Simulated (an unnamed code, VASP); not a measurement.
**Two plane-wave programs on Pt**

```
CELL_PARAMETERS angstrom
-1.55124 1.55124 1.55124
1.55124 -1.55124 1.55124
1.55124 1.55124 -1.55124
ATOMIC_POSITIONS crystal
Pt 0.00000 0.00000 0.00000
```

Alike in both runs: functional LDA; k mesh 13 × 13 × 13; no spin polarisation.

The unnamed code relaxed the structure, and its values are those at the end. VASP's run is a single point on that final structure, the one shown.

|  | VASP | unnamed code |
| --- | --- | --- |
| version | VASP 6.6.1 | unnamed code |
| potentials or method | VASP PAW LDA potentials, release 64 (Pt), cutoff 500 eV | plane waves, PAW |
| occupations | fermi-dirac, width 0.1 eV | fermi-dirac |
| valence electrons in the cell | 10 | 18 |

VASP gave:

```
pressure (GPa) : 0.8
```

What did the unnamed code give for the same quantities?

Pressure (GPa): 0.0.

LDA's correlation is that of Perdew and Zunger in VASP and of Perdew and Wang (1992) in the unnamed code. VASP's potentials hold 10 valence electrons a cell and the unnamed code's 18, so a difference there can come from the potentials and not from the codes.

Spin-orbit coupling is off throughout.

Cost of the runs:

|  | unnamed code | VASP |
| --- | --- | --- |
| wall time | 4.9 s | not given |
| run on | 1 thread | 1 core |
| processor | Arm Neoverse V2 | AMD EPYC 7R13 |
| launch command | not recorded | `mpirun -np 1 vasp_std > vasp.out` |

Each time is that of a single run on a host shared with other jobs, which can slow it. The unnamed code's time covers its whole relaxation, of 5 steps. The unnamed code was a development build. These times show the scale of the cost.
